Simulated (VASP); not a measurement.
Here is a VASP 6.6.1 calculation.

Contents of INCAR:

```
SYSTEM = Cr
PREC = Accurate
ENCUT = 600
EDIFF = 1E-7
ISMEAR = 0
SIGMA = 0.1
LREAL = .FALSE.
LASPH = .TRUE.
NELM = 80
ALGO = Fast
ISIF = 3
LWAVE = .FALSE.
LCHARG = .FALSE.
GGA = PE
IBRION = 2
NSW = 100
EDIFFG = -0.01
```

The input KPOINTS:

```
regular mesh
0
G
  27 27 27
  0 0 0
```

Contents of POSCAR:

```
Cr
1.0
    1.3515496647      0.7803175627      1.8830065864
   -1.3515496647      0.7803175627      1.8830065864
    0.0000000000     -1.5606351255      1.8830065864
Cr
1
Direct
    0.5000000000      0.5000000000      0.5000000000
```

Potentials or basis: VASP PAW PBE potentials, release 64 (Cr_pv).

Launch:

```sh
$ cat potpaw_PBE.64/Cr_pv/POTCAR > POTCAR
$ mpirun -np 1 vasp_std > vasp.out
```

Q: Predict the space group after relaxing (to 0.05 Å).

A: R-3m (No. 166).

Q: Estimate the relaxed volume.

A: 11.89 Å³/atom.

Q: Estimate the relaxed cell.

A: a = 2.444 Å, b = 2.444 Å, c = 2.444 Å, α = 67.12°, β = 67.12°, γ = 67.12°.

Final structure:
```xyz
1
Lattice="1.3509 0.7799 1.8809 -1.3509 0.7799 1.8809 0.0000 -1.5598 1.8809" Properties=species:S:1:pos:R:3 pbc="T T T"
Cr    0.0000    0.0000    2.8214
```

Caveat: the run has no spin polarisation. Spin polarisation is off, so any magnetic state and its effect on volume and gap are missing.

A run of the PBE cell relaxation behind this took 11 min of wall time on one MPI rank of AMD EPYC 7R43 (Zen 3). The host was shared with other jobs.
